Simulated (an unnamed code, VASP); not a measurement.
Two plane-wave programs on KCl

```xyz
4
Lattice="5.3438 0.0000 0.0000 -2.6719 4.6279 0.0000 0.0000 0.0000 6.2392" Properties=species:S:1:pos:R:3 pbc="T T T"
K     0.0000    3.0852   -0.3899
K     2.6719    1.5426    2.7296
Cl    0.0000    3.0852    2.7296
Cl    2.6719    1.5426    5.8492
```

Alike in both runs: task single point; functional HSE06; k mesh 6 × 6 × 2; no spin polarisation.

|  | VASP | unnamed code |
| --- | --- | --- |
| version | VASP 6.6.1 | unnamed code |
| potentials or method | VASP PAW PBE potentials, release 64 (K_sv, Cl) | plane waves |
| plane-wave cutoff (eV) | 520 | 420 |
| occupations | gaussian, width 0.01 eV | fixed |
| valence electrons in the cell | 32 | 32 |

The unnamed code gave:

| Property | Result |
| --- | --- |
| gap on the k mesh at the Fermi level (eV) | 6.02 |
| pressure (GPa) | 0.3 |
| traceless stress, the component that is largest in VASP (GPa) | 0.13 |

Question: Which values does VASP return?

Answer: gap on the k mesh at the Fermi level (eV): 6.01; pressure (GPa): 0.3; traceless stress, the component that is largest in VASP (GPa): 0.12.

The unnamed code's warnings: stress exchange threshold loose, stress scf threshold loose.

The k mesh is coarse, so the values compare programs but aren't converged.

How long it took:

|  | VASP | unnamed code |
| --- | --- | --- |
| wall time | not given | 30 s |
| run on | 2 cores (one MPI rank each) | 4 threads |
| processor | Intel Xeon Platinum 8259CL (Skylake/Cascade Lake) | not recorded |
| launch command | `mpirun -np 2 vasp_std > vasp.out` | `dft run input.yaml --threads 4 --pin off --max-ram 3686MiB --backend cpu --events-out ev --progress --plain --runs-dir out` |

Each run was timed once on a host shared with other jobs, which can slow it. A run may also have computed things that aren't shown. The unnamed code was a development build. These times show the scale of the cost.
